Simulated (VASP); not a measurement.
Here is a VASP 6.6.1 calculation.

INCAR

```
PREC = Accurate
ENCUT = 520
EDIFF = 1E-6
ISMEAR = 0
SIGMA = 0.03
LREAL = Auto
LASPH = T
NELM = 120
ALGO = Normal
ISIF = 2
LWAVE = F
LCHARG = T
GGA = PE
IVDW = 12
LELF = T
LVHAR = T
NBANDS = 260
GGA_COMPAT = F
NELMDL = -8
```

File KPOINTS:

```
Automatic mesh
0
Gamma
  1 1 1
```

File POSCAR:

```
Ga24BN24Cl3
1.0
    9.5670000000      0.0000000000      0.0000000000
    0.0000000000     10.3700000000      0.0000000000
    0.0000000000      0.0000000000     19.1823400000
Ga N B Cl
24 24 1 3
Direct
    0.1666669802      0.0000000000      0.1303279996
    0.0000000000      0.2500000000      0.1783190163
    0.0028480192      0.0032771456      0.2816784605
    0.1678913975      0.2683105111      0.3103852293
    0.1666669802      0.5000000000      0.1303279996
    0.0000000000      0.7500000000      0.1783190163
    0.0001615972      0.5033621022      0.2816660533
    0.1693206857      0.7650348120      0.3126908396
    0.5000000000      0.0000000000      0.1303279996
    0.3333330198      0.2500000000      0.1783190163
    0.3301188460      0.0041048216      0.2784700928
    0.4979822306      0.2665453230      0.3148575721
    0.5000000000      0.5000000000      0.1303279996
    0.3333330198      0.7500000000      0.1783190163
    0.3338318177      0.5068011572      0.2807396804
    0.4966848542      0.7478793635      0.3306132620
    0.8333330198      0.0000000000      0.1303279996
    0.6666669802      0.2500000000      0.1783190163
    0.6753543431      0.0037956606      0.2759273373
    0.8323785931      0.2677412729      0.3112518598
    0.8333330198      0.5000000000      0.1303279996
    0.6666669802      0.7500000000      0.1783190163
    0.6662312115      0.5054809065      0.2812705332
    0.8325477161      0.7653184185      0.3118649758
    0.1666669802      0.1885000000      0.1303279996
    0.0000000000      0.4385000000      0.1783190163
    0.0000255043      0.1890214079      0.2811496408
    0.1678295181      0.4428108004      0.3212404743
    0.1666669802      0.6885000000      0.1303279996
    0.0000000000      0.9385000000      0.1783190163
    0.0006756559      0.6892986500      0.2814609167
    0.1693369917      0.9411387657      0.3226190340
    0.5000000000      0.1885000000      0.1303279996
    0.3333330198      0.4385000000      0.1783190163
    0.3335589004      0.1885872710      0.2778892982
    0.4997298004      0.4421381871      0.3196571951
    0.5000000000      0.6885000000      0.1303279996
    0.3333330198      0.9385000000      0.1783190163
    0.3361650465      0.6941431051      0.2774679210
    0.5017174663      0.9440870781      0.3309833941
    0.8333330198      0.1885000000      0.1303279996
    0.6666669802      0.4385000000      0.1783190163
    0.6649991638      0.1878648023      0.2807850346
    0.8327229016      0.4424577628      0.3216544488
    0.8333330198      0.6885000000      0.1303279996
    0.6666669802      0.9385000000      0.1783190163
    0.6624206125      0.6930390550      0.2820907147
    0.8350921919      0.9411199614      0.3202825099
    0.5294502979      0.9937726133      0.3981958927
    0.4339109439      0.6880381871      0.4366179517
    0.6493408592      0.9321119576      0.4590554646
    0.4537555137      1.1456379942      0.4310415726
```

Potentials or basis: VASP PAW PBE potentials, release 64 (Ga_d, N, B, Cl).

Launch:

```console
$ cat potpaw_PBE.64/Ga_d/POTCAR potpaw_PBE.64/N/POTCAR potpaw_PBE.64/B/POTCAR potpaw_PBE.64/Cl/POTCAR > POTCAR
$ mpirun -np 1 vasp_gam > vasp.out
```

(1) What does it give for the largest force?

(2) Estimate the band gap on the k mesh.

Answers

(1) 2.464 eV/Å.

(2) 0.78 eV.

Caveat: the k points lie up to 0.66 Å⁻¹ apart; there is no dipole correction, which matters where the two faces differ; semilocal functionals underestimate gaps, and a narrow one can read as zero.

Time and hardware: the PBE+D3(BJ) single point behind this (52 atoms in its input) needed 24 min (wall time) on one MPI rank of Intel Xeon Platinum 8375C (Ice Lake). The host was shared with other jobs.
